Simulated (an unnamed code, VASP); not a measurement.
# Ta2N in VASP and in the unnamed code

```
Ta N
1.0
     3.07826    0.00000    0.00000
    -1.53913    2.66585    0.00000
     0.00000    0.00000    4.48626
Ta N
2 1
Direct
  0.66667 0.33333 0.74637
  0.33333 0.66667 0.25363
  0.00000 0.00000 0.00000
```

Change from the starting cell: engineering shear strain xy +0.0000, normal strain along z -0.0700.

Alike in both runs: task single point; functional PBEsol; k mesh 15 × 15 × 8; occupations gaussian, width 0.15 eV; no spin polarisation.

|  | VASP | unnamed code |
| --- | --- | --- |
| version | VASP 6.6.1 | unnamed code |
| potentials or method | VASP PAW PBE potentials, release 64 (Ta_sv_GW, N) | scalar-relativistic, plane waves, PAW |
| plane-wave cutoff (eV) | 700 | 520 |
| valence electrons in the cell | 31 | 31 |

|  | VASP | unnamed code | unnamed code less VASP |
| --- | --- | --- | --- |
| gap on the k mesh at the Fermi level (eV) | none | none | - |
| pressure (GPa) | 26.3 | 26.3 | -0.08 |
| traceless stress, the component that is largest in VASP (GPa) | 13.85 | 14.02 | +0.163 |
| rms of the force components (eV/Å) | 0.035 | 0.062 | +0.0263 |

VASP's potentials were made for PBE, not for PBEsol, and the unnamed code warns of the same on its side. Atom by atom the forces differ by 0.026 eV/Å (rms over components). A gap of «none» marks a metal or a gap that the smearing closes. The functional is the same, so the differences come from potentials, cutoffs and numerics.

Spin-orbit coupling is off throughout.

Cost of the runs:

|  | VASP | unnamed code |
| --- | --- | --- |
| wall time | not given | 2.7 s |
| run on | 1 core | 2 threads |
| processor | AMD EPYC 9R14 (Zen 4) | Intel Xeon 6975P-C (Granite Rapids) |
| launch command | `mpirun -np 1 vasp_std > vasp.out` | `dft run input.yaml --threads 2 --pin off --max-ram 4096MiB --backend cpu --events-out ev --progress --plain --runs-dir out` |

Each run was timed once on a host shared with other jobs, which can slow it. A run may also have computed things that aren't shown. The unnamed code was a development build. These times show the scale of the cost.
